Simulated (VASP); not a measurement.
# Hg (Fm-3m) in VASP: single point with PBEsol

Aim: the single point of Hg with PBEsol.

Program: VASP 6.6.1. These are calculated values, not measurements. Logs are shortened: lines on timing, memory, paths and dates and some standing lists are left out, and cuts for length are marked.

**1. The cell of the first run**

Symmetry: Fm-3m, No. 225, cubic system. Conventional cell: a = 7.381 Å, b = 7.381 Å, c = 7.381 Å, α = 90.00°, β = 90.00°, γ = 90.00°. Hg (site symmetry -43m) has 10 Hg at 3.20 to 3.69 Å within 4.2 Å. Hg (site symmetry m-3m) has 8 Hg at 3.20 Å within 4.2 Å.

**2. Single point, PBEsol**

The input, INCAR:

```
PREC = Accurate
ENCUT = 500
EDIFF = 1E-6
ISMEAR = -1
SIGMA = 0.1
LREAL = F
LASPH = T
NELM = 120
ALGO = Normal
ISIF = 2
LWAVE = F
LCHARG = F
GGA = PS
NBANDS = 25
GGA_COMPAT = F
```

The input, KPOINTS:

```
regular mesh
0
Gamma
  6 6 6
```

The input, POSCAR:

```
Hg
1.0
    0.0000000000      3.6903230000      3.6903230000
    3.6903230000      0.0000000000      3.6903230000
    3.6903230000      3.6903230000      0.0000000000
Hg
3
Direct
    0.2500000000      0.2500000000      0.2500000000
    0.7500000000      0.7500000000      0.7500000000
    0.5000000000      0.5000000000      0.5000000000
```

Potentials or basis: VASP PAW PBE potentials, release 64 (Hg).

Started as:

```
$ cat potpaw_PBE.64/Hg/POTCAR > POTCAR
$ mpirun -np 1 vasp_std > vasp.out
```

OUTCAR:

```text
PREC = Accurate
   ENCUT = 500
   EDIFF = 1E-6
   ISMEAR = -1
   LREAL = F
   LASPH = T
   NELM = 120
   ISIF = 2
   GGA = PS

 ion  position               nearest neighbor table
   1  0.250  0.250  0.250-   3 3.20   3 3.20   3 3.20   3 3.20   2 3.69   2 3.69   2 3.69   2 3.69
                             2 3.69   2 3.69
   2  0.750  0.750  0.750-   3 3.20   3 3.20   3 3.20   3 3.20   1 3.69   1 3.69   1 3.69   1 3.69
                             1 3.69   1 3.69
   3  0.500  0.500  0.500-   1 3.20   2 3.20   1 3.20   1 3.20   1 3.20   2 3.20   2 3.20   2 3.20

  LATTYP: Found a face centered cubic cell.
 ALAT       =     7.3806460000

  Lattice vectors:

 A1 = (   0.0000000000,   3.6903230000,   3.6903230000)
 A2 = (   3.6903230000,   0.0000000000,   3.6903230000)
 A3 = (   3.6903230000,   3.6903230000,   0.0000000000)

Analysis of symmetry for initial positions (statically):
=====================================================================
 Subroutine PRICEL returns:
 Original cell was already a primitive cell.

 Routine SETGRP: Setting up the symmetry group for a
 face centered cubic supercell.

 Subroutine GETGRP returns: Found 48 space group operations
 (whereof 48 operations were pure point group operations)
 out of a pool of 48 trial point group operations.

The static configuration has the point symmetry O_h .

Analysis of symmetry for dynamics (positions and initial velocities):
=====================================================================
 Subroutine PRICEL returns:
 Original cell was already a primitive cell.

 Routine SETGRP: Setting up the symmetry group for a
 face centered cubic supercell.

 Subroutine GETGRP returns: Found 48 space group operations
 (whereof 48 operations were pure point group operations)
 out of a pool of 48 trial point group operations.

The dynamic configuration has the point symmetry O_h .

 Subroutine INISYM returns: Found 48 space group operations
 (whereof 48 operations are pure point group operations),
 and found     1 'primitive' translations

----------------------------------------------------------------------------------------

                                     Primitive cell

  volume of cell :     100.5132

  direct lattice vectors                    reciprocal lattice vectors
     0.000000000  3.690323000  3.690323000    -0.135489495  0.135489495  0.135489495
     3.690323000  0.000000000  3.690323000     0.135489495 -0.135489495  0.135489495
     3.690323000  3.690323000  0.000000000     0.135489495  0.135489495 -0.135489495

  length of vectors
     5.218904836  5.218904836  5.218904836     0.234674689  0.234674689  0.234674689

  position of ions in fractional coordinates (direct lattice)
     0.250000000  0.250000000  0.250000000
     0.750000000  0.750000000  0.750000000
     0.500000000  0.500000000  0.500000000

  ion indices of the primitive-cell ions
   primitive index   ion index
                 1           1
                 2           2
                 3           3

----------------------------------------------------------------------------------------

 KPOINTS: regular mesh

Automatic generation of k-mesh.
 Grid dimensions read from file:
 generate k-points for:    6    6    6

 Generating k-lattice:

  Cartesian coordinates                     Fractional coordinates (reciprocal lattice)
    -0.022581583  0.022581583  0.022581583     0.166666667  0.000000000  0.000000000
     0.022581583 -0.022581583  0.022581583     0.000000000  0.166666667  0.000000000
     0.022581583  0.022581583 -0.022581583     0.000000000  0.000000000  0.166666667

  Length of vectors
     0.039112448  0.039112448  0.039112448

  Shift w.r.t. Gamma in fractional coordinates (k-lattice)
     0.000000000  0.000000000  0.000000000

 Subroutine IBZKPT returns following result:
 ===========================================

 Found     16 irreducible k-points:

 Following reciprocal coordinates:
            Coordinates               Weight
  0.000000  0.000000  0.000000      1.000000
  0.166667  0.000000  0.000000      8.000000
  0.333333  0.000000  0.000000      8.000000
  0.500000  0.000000  0.000000      4.000000
  0.166667  0.166667  0.000000      6.000000
  0.333333  0.166667  0.000000     24.000000
[... 8 lines left out ...]
 -0.333333  0.333333  0.166667     24.000000
 -0.333333  0.500000  0.166667     12.000000
   k-points           NKPTS =     16   k-points in BZ     NKDIM =     16   number of bands    NBANDS=     25
   number of dos      NEDOS =    301   number of ions     NIONS =      3
   total plane-waves  NPLWV =  64000
   dimension x,y,z NGX =    40 NGY =   40 NGZ =   40
   dimension x,y,z NGXF=    80 NGYF=   80 NGZF=   80
   ions per type =               3
   NGX,Y,Z   is equivalent  to a cutoff of  12.74, 12.74, 12.74 a.u.
   NGXF,Y,Z  is equivalent  to a cutoff of  25.48, 25.48, 25.48 a.u.
 SYSTEM =  unknown system
   PREC   = accura    normal or accurate (medium, high low for compatibility)
   ISTART =      0    job   : 0-new  1-cont  2-samecut
   ICHARG =      2    charge: 1-file 2-atom 10-const
   ISPIN  =      1    spin polarized calculation?
   LNONCOLLINEAR =      F non collinear calculations
   LSORBIT =      F    spin-orbit coupling
   LASPH  =      T    aspherical Exc in radial PAW
   ENCUT  =  500.0 eV  36.75 Ry    6.06 a.u.   9.52  9.52  9.52*2*pi/ulx,y,z
   NELM   =    120;   NELMIN=  2; NELMDL= -5     # of ELM steps
   EDIFF  = 0.1E-05   stopping-criterion for ELM
   LREAL  =      F    real-space projection
   EDIFFG = 0.1E-04   stopping-criterion for IOM
   NSW    =      0    number of steps for IOM
   IBRION =     -1    ionic relax: 0-MD 1-quasi-New 2-CG
   NFREE  =      0    steps in history (QN), initial steepest desc. (CG)
   ISIF   =      2    stress and relaxation
   ISYM   =      2    0-nonsym 1-usesym 2-fastsym
   POTIM  = 0.5000    time-step for ionic-motion
   TEBEG  =    0.0;   TEEND  =   0.0 temperature during run
   PSTRESS=    0.0 pullay stress
   NELECT =      36.0000    total number of electrons
   NUPDOWN=      -1.0000    fix difference up-down
   EMIN   =  10.00;   EMAX   =-10.00  energy-range for DOS
   EFERMI =   0.00;   METHOD = LEGACY
   ISMEAR =    -1;   SIGMA  =   0.10  broadening in eV -4-tet -1-fermi 0-gaus
   EFERMI_NEDOS =   21; number of points for ismear=-14 and -15
   IALGO  =     38    algorithm
   IMIX   =      4    mixing-type and parameters
     AMIX     =   0.40;   BMIX     =  1.00
     AMIX_MAG =   1.60;   BMIX_MAG =  1.00
  volume/ion in A,a.u.               =      33.50       226.10
  Fermi-wavevector in a.u.,A,eV,Ry     =   1.162612  2.197017 18.390526  1.351666
  Thomas-Fermi vector in A             =   2.299171
   LORBIT       =      0    0 simple, 1 ext, 2 COOP (PROOUT), +10 PAW based schemes
   GGA     = PS    functional components
   LHFCALC =     F    Hartree Fock is set to
   AEXX    =    0.0000 exact exchange contribution
   IVDW    =     0    specifies the selected vdW correction
   LEPSILON=     F    determine dielectric tensor
   LRPA    =     F    only Hartree local field effects (RPA)
 non-spin polarized calculation
  energy-cutoff  :      500.00
  volume of cell :      100.51
 maximum number of plane-waves:      2637
 NGX is ok and might be reduce to    40
   NGX = 19   NGY = 19   NGZ = 19

 number of electron      35.9999997 magnetization

 Free energy of the ion-electron system (eV)
  ---------------------------------------------------
  ext. energy  EPLUGINS =         0.00000000
  ---------------------------------------------------
  free energy    TOTEN  =        -1.29992427 eV

  energy without entropy =       -1.27286916  energy(sigma->0) =       -1.28639671

 E-fermi :   0.5159     XC(G=0):  -9.0235

 val. band max:        0.4663857657   @ k =   0.3333   0.0000   0.0000
 cond. band min:       0.6235769893   @ k =   0.5000   0.5000   0.0000
 fundamental gap:      0.1571912235
 Fermi energy:         0.5159093480

 k-point     1 :       0.0000    0.0000    0.0000
  band No.  band energies     occupation
      1      -6.7819      2.00000
      2      -6.5129      2.00000
      3      -6.5129      2.00000
      4      -6.3223      2.00000
      5      -6.3223      2.00000
      6      -6.3223      2.00000
[... 17 lines left out ...]
     24       4.4833      0.00000
     25       7.2794      0.00000

 k-point     2 :       0.1667    0.0000    0.0000
  band No.  band energies     occupation
      1      -6.6016      2.00000
      2      -6.4563      2.00000
      3      -6.4563      2.00000
      4      -6.3933      2.00000
      5      -6.3665      2.00000
      6      -6.3665      2.00000
[... 17 lines left out ...]
     24       6.0090      0.00000
     25       7.3406      0.00000

 k-point     3 :       0.3333    0.0000    0.0000
  band No.  band energies     occupation
      1      -6.4472      2.00000
      2      -6.4326      2.00000
      3      -6.4326      2.00000
      4      -6.3127      2.00000
      5      -6.3127      2.00000
      6      -6.2914      2.00000
[... 17 lines left out ...]
     24       6.6145      0.00000
     25       8.2859      0.00000

 k-point     4 :       0.5000    0.0000    0.0000
  band No.  band energies     occupation
      1      -6.4602      2.00000
      2      -6.4602      2.00000
      3      -6.4466      2.00000
      4      -6.2074      2.00000
      5      -6.2074      2.00000
      6      -6.1837      2.00000
[... 17 lines left out ...]
     24       8.3464      0.00000
     25       9.0915      0.00000
[... 253 lines left out ...]
 k-point    14 :       0.5000    0.3333    0.1667
  band No.  band energies     occupation
      1      -6.5109      2.00000
      2      -6.4955      2.00000
      3      -6.4450      2.00000
      4      -6.3981      2.00000
      5      -6.2224      2.00000
      6      -6.1005      2.00000
[... 17 lines left out ...]
     24       8.1280      0.00000
     25       8.5626      0.00000

 k-point    15 :      -0.3333    0.3333    0.1667
  band No.  band energies     occupation
      1      -6.5351      2.00000
      2      -6.5298      2.00000
      3      -6.4492      2.00000
      4      -6.2985      2.00000
      5      -6.2434      2.00000
      6      -6.0502      2.00000
[... 17 lines left out ...]
     24       7.7743      0.00000
     25       8.2726      0.00000

 k-point    16 :      -0.3333    0.5000    0.1667
  band No.  band energies     occupation
      1      -6.5841      2.00000
      2      -6.5192      2.00000
      3      -6.4542      2.00000
      4      -6.4068      2.00000
      5      -6.1321      2.00000
      6      -5.9781      2.00000
[... 17 lines left out ...]
     24       9.1779      0.00000
     25       9.9244      0.00000

------------------------ aborting loop because EDIFF is reached ----------------------------------------

  FORCE on cell =-STRESS in cart. coord.  units (eV):
  Direction    XX          YY          ZZ          XY          YZ          ZX
  --------------------------------------------------------------------------------------
  -------------------------------------------------------------------------------------
  Total       -1.5095719     -1.5095719     -1.5095719     -0.0000000      0.0000000      0.0000000
  in kB      -24.0625281    -24.0625281    -24.0625281     -0.0000000      0.0000000      0.0000000
  external PRESSURE =     -24.0625281 kB  Pullay stress =       0.0000000 kB

 VOLUME and BASIS-vectors are now :
 -----------------------------------------------------------------------------
  energy-cutoff  :      500.00
  volume of cell :      100.51
      direct lattice vectors                 reciprocal lattice vectors
     0.000000000  3.690323000  3.690323000    -0.135489495  0.135489495  0.135489495
     3.690323000  0.000000000  3.690323000     0.135489495 -0.135489495  0.135489495
     3.690323000  3.690323000  0.000000000     0.135489495  0.135489495 -0.135489495

 POSITION                                       TOTAL-FORCE (eV/Angst)
 -----------------------------------------------------------------------------------
      1.84516      1.84516      1.84516        -0.000000     -0.000000      0.000000
      5.53548      5.53548      5.53548         0.000000      0.000000     -0.000000
      3.69032      3.69032      3.69032        -0.000000     -0.000000      0.000000
 -----------------------------------------------------------------------------------
    total drift:                               -0.000000     -0.000000      0.000000

  FREE ENERGIE OF THE ION-ELECTRON SYSTEM (eV)
  ---------------------------------------------------
  free  energy   TOTEN  =        -1.2999242695 eV

  energy  without entropy=       -1.2728691575  energy(sigma->0) =       -1.28639671
```

Wall time 32 s (1 thread of Intel Xeon Platinum 8259CL at 2.50GHz (Skylake/Cascade Lake), shared host); peak memory 0.24 GiB.

Results:

```yaml
Free_energy: -1.2999 eV
Pressure: -2.4 GPa
Band_gap_on_the_k_mesh: zero (bands 18 and 19 overlap by 1.62 eV)
```

Caveat: the PAW data sets were made with another functional, which shifts forces and pressure a little; spin-orbit coupling is left out, which moves the levels of the heavy elements.

The gap in the log of VASP goes by the Fermi energy; the results here count the filled bands.